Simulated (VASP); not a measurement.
## Sr2TeO: single point with LDA

Sr2TeO:

```
O Te Sr
1.0
     2.06883    1.19444    7.03545
    -2.06883    1.19444    7.03545
     0.00000   -2.38888    7.03545
O Te Sr
1 1 2
Direct
  0.00000 0.00000 0.00000
  0.50000 0.50000 0.50000
  0.26816 0.26816 0.26816
  0.73184 0.73184 0.73184
```

```
Program             : VASP 6.6.1
Task                : single point
Functional          : LDA
Potentials or basis : VASP PAW LDA potentials, release 64 (O, Te, Sr_sv)
Cutoff              : 600 eV
k mesh              : 4 × 4 × 4
Occupations         : gaussian, width 0.01 eV
Spin                : no spin polarisation
```

```
Pressure               : -3.4 GPa
Largest force          : 0.054 eV/Å
Band gap on the k mesh : 0.89 eV (least direct gap 0.94 eV)
```

Forces in eV/Å, atoms in the order of the input:
```
O    0.000  0.000  0.000
Te   0.000  0.000  0.000
Sr   0.000  0.000 -0.054
Sr   0.000  0.000  0.054
```

Levels at points of the mesh, in eV from the valence-band top:
```
           k point  band 12  band 13  band 14  band 15  band 16  band 17  band 18  band 19  band 20  band 21
(0.00, 0.00, 0.00)    -2.93    -2.93    -1.53     0.00     0.00     0.94     2.96     2.96     3.35     3.44
(0.50, 0.00, 0.00)    -3.12    -2.79    -2.58    -2.16    -0.87     1.81     2.29     3.49     4.46     4.67
(0.50, 0.50, 0.00)    -2.83    -2.76    -2.48    -1.83    -0.83     0.89     3.46     3.76     4.34     5.04
(0.50, 0.50, 0.50)    -3.06    -2.88    -2.88    -0.18    -0.18     2.03     2.92     3.39     3.39     4.35
```

Run time: 2.4 min on 1 thread of Intel(R) Xeon(R) Processor (Emerald Rapids) (shared host), peak memory 0.35 GiB.

Caveat: the k points lie up to 0.44 Å⁻¹ apart; spin-orbit coupling is left out, which moves the levels of the heavy elements. A k mesh can miss the band edges.
